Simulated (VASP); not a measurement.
# Mn (Im-3m) in VASP: notebook

Runs on Mn. Level: r2SCAN. Tasks: single point, relaxation of cell and atoms.

All numbers are computed with VASP 6.6.1; they aren't measurements. Logs are shortened: lines on timing, memory, paths and dates and some standing lists are left out, and cuts for length are marked.

**1. The cell of the first run**

Symmetry: Im-3m, No. 229, cubic system. Conventional cell: a = 2.761 Å, b = 2.761 Å, c = 2.761 Å, α = 90.00°, β = 90.00°, γ = 90.00°. Mn (site symmetry m-3m) has 14 Mn at 2.39 to 2.76 Å within 3.2 Å.

This isn't the form of Mn at room conditions, which is a 58-atom cubic cell.

**2. Single point, r2SCAN**

POSCAR reads:

```
Mn
1.0
   -1.3802885588      1.3802885588      1.3802885588
    1.3802885588     -1.3802885588      1.3802885588
    1.3802885588      1.3802885588     -1.3802885588
Mn
1
Direct
    0.0000000000      0.0000000000      0.0000000000
```

INCAR.step1 reads:

```
ALGO     = Normal         # electronic algorithm
EDIFF    = 1E-4           # SCF threshold, eV
ENCUT    = 520            # plane-wave cutoff, eV
GGA      = PE             # functional
ISMEAR   = -1             # smearing method
LASPH    = True           # aspherical terms in the spheres
LCHARG   = False          # write CHGCAR
LREAL    = False          # projectors in reciprocal space
LWAVE    = True           # write WAVECAR
NBANDS   = 12             # bands
NELM     = 80             # most SCF steps
PREC     = Accurate       # precision mode
SIGMA    = 0.1            # smearing width, eV
```

INCAR.step2 reads:

```
ALGO     = Normal         # electronic algorithm
EDIFF    = 1E-6           # SCF threshold, eV
ENCUT    = 520            # plane-wave cutoff, eV
ISIF     = 2              # what is computed and relaxed
ISMEAR   = -1             # smearing method
ISTART   = 1            
LASPH    = True           # aspherical terms in the spheres
LCHARG   = True           # write CHGCAR
LELF     = True           # ELF
LMIXTAU  = True         
LREAL    = False          # projectors in reciprocal space
LVHAR    = True         
LWAVE    = False          # write WAVECAR
METAGGA  = R2SCAN         # meta-GGA
NBANDS   = 12             # bands
NELM     = 80             # most SCF steps
PREC     = Accurate       # precision mode
SIGMA    = 0.1            # smearing width, eV
```

KPOINTS reads:

```
k-points
0
Gamma
  26 26 26
```

Potentials or basis: VASP PAW PBE potentials, release 64 (Mn_pv).

Run with:

```
$ cat potpaw_PBE.64/Mn_pv/POTCAR > POTCAR
$ cp INCAR.step1 INCAR
$ mpirun -np 1 vasp_std > vasp.out
$ cp INCAR.step2 INCAR
$ mpirun -np 1 vasp_std > vasp.out
```

OUTCAR:

```text
EDIFF = 1E-6
   ENCUT = 520
   ISIF = 2
   ISMEAR = -1
   ISTART = 1
   LASPH = True
   LREAL = False
   METAGGA = R2SCAN
   NELM = 80
   PREC = Accurate

 ion  position               nearest neighbor table
   1  0.000  0.000  0.000-

  LATTYP: Found a body centered cubic cell.
 ALAT       =     2.7605771176

  Lattice vectors:

 A1 = (  -1.3802885588,   1.3802885588,   1.3802885588)
 A2 = (   1.3802885588,  -1.3802885588,   1.3802885588)
 A3 = (   1.3802885588,   1.3802885588,  -1.3802885588)

Analysis of symmetry for initial positions (statically):
=====================================================================
 Subroutine PRICEL returns:
 Original cell was already a primitive cell.

 Routine SETGRP: Setting up the symmetry group for a
 body centered cubic supercell.

 Subroutine GETGRP returns: Found 48 space group operations
 (whereof 48 operations were pure point group operations)
 out of a pool of 48 trial point group operations.

The static configuration has the point symmetry O_h .

Analysis of symmetry for dynamics (positions and initial velocities):
=====================================================================
 Subroutine PRICEL returns:
 Original cell was already a primitive cell.

 Routine SETGRP: Setting up the symmetry group for a
 body centered cubic supercell.

 Subroutine GETGRP returns: Found 48 space group operations
 (whereof 48 operations were pure point group operations)
 out of a pool of 48 trial point group operations.

The dynamic configuration has the point symmetry O_h .

 Subroutine INISYM returns: Found 48 space group operations
 (whereof 48 operations are pure point group operations),
 and found     1 'primitive' translations

----------------------------------------------------------------------------------------

                                     Primitive cell

  volume of cell :      10.5189

  direct lattice vectors                    reciprocal lattice vectors
    -1.380288559  1.380288559  1.380288559     0.000000000  0.362243095  0.362243095
     1.380288559 -1.380288559  1.380288559     0.362243095  0.000000000  0.362243095
     1.380288559  1.380288559 -1.380288559     0.362243095  0.362243095  0.000000000

  length of vectors
     2.390729913  2.390729913  2.390729913     0.512289098  0.512289098  0.512289098

  position of ions in fractional coordinates (direct lattice)
     0.000000000  0.000000000  0.000000000

  ion indices of the primitive-cell ions
   primitive index   ion index
                 1           1

----------------------------------------------------------------------------------------

 KPOINTS: k-points

Automatic generation of k-mesh.
 Grid dimensions read from file:
 generate k-points for:   26   26   26

 Generating k-lattice:

  Cartesian coordinates                     Fractional coordinates (reciprocal lattice)
     0.000000000  0.013932427  0.013932427     0.038461538  0.000000000  0.000000000
     0.013932427  0.000000000  0.013932427     0.000000000  0.038461538  0.000000000
     0.013932427  0.013932427  0.000000000     0.000000000  0.000000000  0.038461538

  Length of vectors
     0.019703427  0.019703427  0.019703427

  Shift w.r.t. Gamma in fractional coordinates (k-lattice)
     0.000000000  0.000000000  0.000000000

 Subroutine IBZKPT returns following result:
 ===========================================

 Found    511 irreducible k-points:

 Following reciprocal coordinates:
            Coordinates               Weight
  0.000000  0.000000  0.000000      1.000000
  0.038462  0.000000  0.000000     12.000000
  0.076923  0.000000  0.000000     12.000000
  0.115385  0.000000  0.000000     12.000000
  0.153846  0.000000  0.000000     12.000000
  0.192308  0.000000  0.000000     12.000000
[... 16 lines left out ...]
  0.346154  0.038462  0.000000     48.000000
  0.384615  0.038462 -0.000000     48.000000
 [... further k-points ...]
   k-points           NKPTS =    511   k-points in BZ     NKDIM =    511   number of bands    NBANDS=     12
   number of dos      NEDOS =    301   number of ions     NIONS =      1
   total plane-waves  NPLWV =   5832
   dimension x,y,z NGX =    18 NGY =   18 NGZ =   18
   dimension x,y,z NGXF=    36 NGYF=   36 NGZF=   36
   ions per type =               1
   NGX,Y,Z   is equivalent  to a cutoff of  12.52, 12.52, 12.52 a.u.
   NGXF,Y,Z  is equivalent  to a cutoff of  25.03, 25.03, 25.03 a.u.
 SYSTEM =  unknown system
   PREC   = accura    normal or accurate (medium, high low for compatibility)
   ISTART =      1    job   : 0-new  1-cont  2-samecut
   ICHARG =      0    charge: 1-file 2-atom 10-const
   ISPIN  =      1    spin polarized calculation?
   LNONCOLLINEAR =      F non collinear calculations
   LSORBIT =      F    spin-orbit coupling
   LASPH  =      T    aspherical Exc in radial PAW
   ENCUT  =  520.0 eV  38.22 Ry    6.18 a.u.   4.45  4.45  4.45*2*pi/ulx,y,z
   NELM   =     80;   NELMIN=  2; NELMDL=  0     # of ELM steps
   EDIFF  = 0.1E-05   stopping-criterion for ELM
   LREAL  =      F    real-space projection
   EDIFFG = 0.1E-04   stopping-criterion for IOM
   NSW    =      0    number of steps for IOM
   IBRION =     -1    ionic relax: 0-MD 1-quasi-New 2-CG
   NFREE  =      0    steps in history (QN), initial steepest desc. (CG)
   ISIF   =      2    stress and relaxation
   ISYM   =      2    0-nonsym 1-usesym 2-fastsym
   POTIM  = 0.5000    time-step for ionic-motion
   TEBEG  =    0.0;   TEEND  =   0.0 temperature during run
   PSTRESS=    0.0 pullay stress
   NELECT =      13.0000    total number of electrons
   NUPDOWN=      -1.0000    fix difference up-down
   EMIN   =  10.00;   EMAX   =-10.00  energy-range for DOS
   EFERMI =   0.00;   METHOD = LEGACY
   ISMEAR =    -1;   SIGMA  =   0.10  broadening in eV -4-tet -1-fermi 0-gaus
   EFERMI_NEDOS =   21; number of points for ismear=-14 and -15
   IALGO  =     38    algorithm
   IMIX   =      4    mixing-type and parameters
     AMIX     =   0.40;   BMIX     =  1.00
     AMIX_MAG =   1.60;   BMIX_MAG =  1.00
  volume/ion in A,a.u.               =      10.52        70.98
  Fermi-wavevector in a.u.,A,eV,Ry     =   1.756842  3.319950 41.994302  3.086494
  Thomas-Fermi vector in A             =   2.826313
   LORBIT       =      0    0 simple, 1 ext, 2 COOP (PROOUT), +10 PAW based schemes
   METAGGA = R2SCAN    functional components
   LHFCALC =     F    Hartree Fock is set to
   AEXX    =    0.0000 exact exchange contribution
   IVDW    =     0    specifies the selected vdW correction
   LEPSILON=     F    determine dielectric tensor
   LRPA    =     F    only Hartree local field effects (RPA)
 non-spin polarized calculation
  energy-cutoff  :      520.00
  volume of cell :       10.52
 maximum number of plane-waves:       321
 NGX is ok and might be reduce to    18
   NGX =  9   NGY =  9   NGZ =  9

 number of electron      12.9999980 magnetization

 Free energy of the ion-electron system (eV)
  ---------------------------------------------------
  ext. energy  EPLUGINS =         0.00000000
  ---------------------------------------------------
  free energy    TOTEN  =       -14.25626622 eV

  energy without entropy =      -14.19627952  energy(sigma->0) =      -14.22627287

 E-fermi :  11.0961     XC(G=0): -15.5577

 val. band max:       11.0957716625   @ k =  -0.3846   0.4615   0.0769
 cond. band min:      11.0985942326   @ k =  -0.3846   0.3846   0.3462
 fundamental gap:      0.0028225701
 Fermi energy:        11.0960652515

 k-point     1 :       0.0000    0.0000    0.0000
  band No.  band energies     occupation
      1     -38.7391      2.00000
      2     -38.7390      2.00000
      3     -38.7390      2.00000
      4       1.7545      2.00000
      5       9.2762      2.00000
      6       9.2764      2.00000
      7       9.2764      2.00000
      8      11.6015      0.01268
      9      11.6015      0.01268
     10      35.7860      0.00000
     11      35.7862      0.00000
     12      35.7862      0.00000

 k-point     2 :       0.0385    0.0000    0.0000
  band No.  band energies     occupation
      1     -38.7520      2.00000
      2     -38.7430      2.00000
      3     -38.7391      2.00000
      4       1.8256      2.00000
      5       9.2510      2.00000
      6       9.2729      2.00000
      7       9.3210      2.00000
      8      11.5725      0.01691
      9      11.6032      0.01248
     10      35.5628      0.00000
     11      35.7571      0.00000
     12      35.8210      0.00000

 k-point     3 :       0.0769    0.0000    0.0000
  band No.  band energies     occupation
      1     -38.7898      2.00000
      2     -38.7548      2.00000
      3     -38.7393      2.00000
      4       2.0361      2.00000
      5       9.1769      2.00000
      6       9.2597      2.00000
      7       9.4537      2.00000
      8      11.4939      0.03676
      9      11.6085      0.01183
     10      34.9294      0.00000
     11      35.6417      0.00000
     12      35.9209      0.00000

 k-point     4 :       0.1154    0.0000    0.0000
  band No.  band energies     occupation
      1     -38.8502      2.00000
      2     -38.7735      2.00000
      3     -38.7396      2.00000
      4       2.3783      2.00000
      5       9.0597      2.00000
      6       9.2289      2.00000
      7       9.6699      2.00000
      8      11.3887      0.10176
      9      11.6186      0.01070
     10      33.9603      0.00000
     11      35.3713      0.00000
     12      36.0740      0.00000

 k-point     5 :       0.1538    0.0000    0.0000
  band No.  band energies     occupation
      1     -38.9291      2.00000
      2     -38.7981      2.00000
      3     -38.7400      2.00000
      4       2.8373      2.00000
      5       8.9082      2.00000
      6       9.1731      2.00000
      7       9.9622      1.99998
      8      11.2888      0.25420
      9      11.6347      0.00911
     10      32.7236      0.00000
     11      34.8912      0.00000
     12      36.2636      0.00000
[... 228 lines left out ...]
      1     -39.2770      2.00000
      2     -38.9082      2.00000
      3     -38.7467      2.00000
      4       4.9133      2.00000
      5       8.2700      2.00000
      6       9.0290      2.00000
      7      11.2326      0.40668
      8      11.4602      0.05109
      9      11.7784      0.00217
     10      27.2432      0.00000
     11      32.0446      0.00000
     12      36.6562      0.00000

 k-point    22 :       0.3077    0.0385   -0.0000
  band No.  band energies     occupation
      1     -39.3699      2.00000
      2     -38.9393      2.00000
      3     -38.7473      2.00000
      4       5.3490      2.00000
      5       8.1018      2.00000
      6       9.2780      2.00000
      7      11.3076      0.21517
      8      11.8166      0.00148
      9      11.9260      0.00050
     10      25.6073      0.00000
     11      31.3395      0.00000
     12      36.0037      0.00000

 k-point    23 :       0.3462    0.0385    0.0000
  band No.  band energies     occupation
      1     -39.4510      2.00000
      2     -38.9667      2.00000
      3     -38.7479      2.00000
      4       5.6062      2.00000
      5       7.9572      2.00000
      6       9.7387      2.00000
      7      11.3897      0.10076
      8      11.8757      0.00082
      9      12.3520      0.00001
     10      24.0612      0.00000
     11      30.7353      0.00000
     12      35.1903      0.00000

 k-point    24 :       0.3846    0.0385   -0.0000
  band No.  band energies     occupation
      1     -39.5160      2.00000
      2     -38.9886      2.00000
      3     -38.7483      2.00000
      4       5.7160      2.00000
      5       7.8428      2.00000
      6      10.3204      1.99914
      7      11.4617      0.05035
      8      11.9400      0.00043
      9      12.7312      0.00000
     10      22.6899      0.00000
     11      30.2594      0.00000
     12      34.4936      0.00000

 [... further k-points ...]

------------------------ aborting loop because EDIFF is reached ----------------------------------------

  FORCE on cell =-STRESS in cart. coord.  units (eV):
  Direction    XX          YY          ZZ          XY          YZ          ZX
  --------------------------------------------------------------------------------------
  -------------------------------------------------------------------------------------
  Total        0.0162690      0.0162690      0.0162690      0.0000000     -0.0000000      0.0000000
  in kB        2.4779990      2.4779990      2.4779990      0.0000000     -0.0000000      0.0000000
  external PRESSURE =       2.4779990 kB  Pullay stress =       0.0000000 kB

 VOLUME and BASIS-vectors are now :
 -----------------------------------------------------------------------------
  energy-cutoff  :      520.00
  volume of cell :       10.52
      direct lattice vectors                 reciprocal lattice vectors
    -1.380288559  1.380288559  1.380288559     0.000000000  0.362243095  0.362243095
     1.380288559 -1.380288559  1.380288559     0.362243095  0.000000000  0.362243095
     1.380288559  1.380288559 -1.380288559     0.362243095  0.362243095  0.000000000

 POSITION                                       TOTAL-FORCE (eV/Angst)
 -----------------------------------------------------------------------------------
      0.00000      0.00000      0.00000         0.000000     -0.000000     -0.000000
 -----------------------------------------------------------------------------------
    total drift:                                0.000000      0.000000      0.000000

  FREE ENERGIE OF THE ION-ELECTRON SYSTEM (eV)
  ---------------------------------------------------
  free  energy   TOTEN  =       -14.2562662190 eV

  energy  without entropy=      -14.1962795240  energy(sigma->0) =      -14.22627287
```

Run time: 4.9 min. Hardware: 1 thread of Intel Xeon 8259CL, shared host; peak memory 0.18 GiB.

What came out:

```yaml
Free_energy: -14.2563 eV
Pressure: 0.2 GPa
Band_gap_on_the_k_mesh: zero (an odd number of electrons rules out a gap without spin polarisation)
```

Caveat: the PAW data sets were made with another functional, which shifts forces and pressure a little; the run has no spin polarisation.

**3. Relaxation of cell and atoms, r2SCAN**

This run uses another cell than the first one, of 11.75 Å³/atom.

POSCAR reads:

```
Mn
1.0
   -1.4321439648      1.4321439648      1.4321439648
    1.4321439648     -1.4321439648      1.4321439648
    1.4321439648      1.4321439648     -1.4321439648
Mn
1
Direct
    0.0000000000      0.0000000000      0.0000000000
```

INCAR.step1 reads:

```
PREC     = Accurate       # precision mode
ENCUT    = 600            # plane-wave cutoff, eV
ISMEAR   = -1             # smearing method
SIGMA    = 0.1            # smearing width, eV
LREAL    = False          # projectors in reciprocal space
LASPH    = True           # aspherical terms in the spheres
NELM     = 80             # most SCF steps
GGA      = PE             # functional
ALGO     = Normal         # electronic algorithm
EDIFF    = 1E-4           # SCF threshold, eV
LWAVE    = True           # write WAVECAR
LCHARG   = False          # write CHGCAR
```

INCAR.step2 reads:

```
PREC     = Accurate       # precision mode
ENCUT    = 600            # plane-wave cutoff, eV
EDIFF    = 1E-7           # SCF threshold, eV
ISMEAR   = -1             # smearing method
SIGMA    = 0.1            # smearing width, eV
LREAL    = False          # projectors in reciprocal space
LASPH    = True           # aspherical terms in the spheres
NELM     = 80             # most SCF steps
ALGO     = Normal         # electronic algorithm
ISIF     = 3              # what is computed and relaxed
LWAVE    = False          # write WAVECAR
LCHARG   = False          # write CHGCAR
METAGGA  = R2SCAN         # meta-GGA
LMIXTAU  = True         
IBRION   = 2              # ionic algorithm
NSW      = 80             # ionic steps
EDIFFG   = -0.01          # ionic threshold
ISTART   = 1
```

KPOINTS reads:

```
Automatic mesh
0
Gamma
  15 15 15
```

Potentials or basis: VASP PAW PBE potentials, release 64 (Mn_pv).

Run with:

```
$ cat potpaw_PBE.64/Mn_pv/POTCAR > POTCAR
$ cp INCAR.step1 INCAR
$ mpirun -np 1 vasp_std > vasp.out
$ cp INCAR.step2 INCAR
$ mpirun -np 1 vasp_std > vasp.out
```

Run time: 7.2 min. Hardware: 1 thread of Intel Xeon 8259CL, shared host; peak memory 0.16 GiB.

The run converged. Its results:

```
Free energy                           : -14.2582 eV
Relaxed volume                        : 10.52 Å³/atom
Relaxed cell                          : a = 2.391 Å, b = 2.391 Å, c = 2.391 Å, α = 109.47°, β = 109.47°, γ = 109.47°
Space group after relaxing (to 0.1 Å) : Im-3m (No. 229)
Energy gained by relaxing             : 111.2 meV/atom
Ionic steps                           : 7
Pressure after relaxing               : -0.1 GPa
Band gap on the k mesh                : zero (an odd number of electrons rules out a gap without spin polarisation)
```

The path:
| step | energy change (eV) | largest force (eV/Å) | pressure (GPa) | volume (Å³) |
| --- | --- | --- | --- | --- |
| 1 | 0.0000 | 0.0000 | -26.09 | 11.75 |
| 2 | 0.2637 | 0.0000 | 81.44 | 8.79 |
| 3 | -0.1109 | 0.0000 | -1.87 | 10.58 |
| 4 | -0.1112 | 0.0000 | -0.42 | 10.53 |
| 5 | -0.1112 | 0.0000 | 0.26 | 10.51 |
| 6 | -0.1112 | 0.0000 | -0.42 | 10.53 |
| 7 | -0.1112 | 0.0000 | -0.09 | 10.52 |

Final structure:
```
Mn
1.0
    -1.38034    1.38034    1.38034
     1.38034   -1.38034    1.38034
     1.38034    1.38034   -1.38034
Mn
1
Direct
  0.00000 0.00000 0.00000
```

Levels at points of the mesh, in eV from the Fermi level:
```csv
k point,band 2,band 3,band 4,band 5,band 6,band 7,band 8,band 9,band 10
"(0.00, 0.00, 0.00)",-49.83,-49.83,-9.34,-1.82,-1.82,-1.82,0.51,0.51,24.69
```

Caveat: the PAW data sets were made with another functional, which shifts forces and pressure a little; the run has no spin polarisation. Spin polarisation is off, so any magnetic state and its effect on volume and gap are missing.

(Continued in part 2 of 2.)

The gap in the log of VASP goes by the Fermi energy; the results here count the filled bands.